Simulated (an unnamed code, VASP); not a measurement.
Two plane-wave programs on Au

```
CELL_PARAMETERS angstrom
-1.52469 1.52469 1.78985
1.52469 -1.52469 1.78985
1.52469 1.52469 -1.78985
ATOMIC_POSITIONS crystal
Au 0.00000 0.00000 0.00000
```

Change from the starting cell: strain -0.080 along x and y, +0.080 along z, atoms carried along.

Alike in both runs: task single point; functional r2SCAN; k mesh 24 × 24 × 24; occupations gaussian, width 0.15 eV; no spin polarisation.

|  | VASP | unnamed code |
| --- | --- | --- |
| version | VASP 6.6.1 | unnamed code |
| potentials or method | VASP PAW PBE potentials, release 64 (Au) | scalar-relativistic, plane waves, PAW |
| plane-wave cutoff (eV) | 520 | 500 |
| valence electrons in the cell | 11 | 19 |

|  | VASP | unnamed code | unnamed code less VASP |
| --- | --- | --- | --- |
| gap on the k mesh at the Fermi level (eV) | none | none | - |
| pressure (GPa) | 10.2 | 9.8 | -0.41 |
| traceless stress, the component that is largest in VASP (GPa) | 0.70 | 0.66 | -0.043 |

VASP's potentials were made for PBE, not for r2SCAN. A gap of «none» marks a metal or a gap that the smearing closes. VASP's potentials hold 11 valence electrons a cell and the unnamed code's 19, so a difference there can come from the potentials and not from the codes.

Spin-orbit coupling is off throughout.

Cost of the runs:

- unnamed code: 8.3 s of wall time on 1 thread of an AMD EPYC 9R45 (Zen 5), started by `dft run input.yaml --threads 1 --pin off --max-ram 2560MiB --backend cpu --events-out ev --progress --plain --runs-dir out`.

Each run was timed once on a host shared with other jobs, which can slow it. A run may also have computed things that aren't shown. The unnamed code was a development build. These times show the scale of the cost.
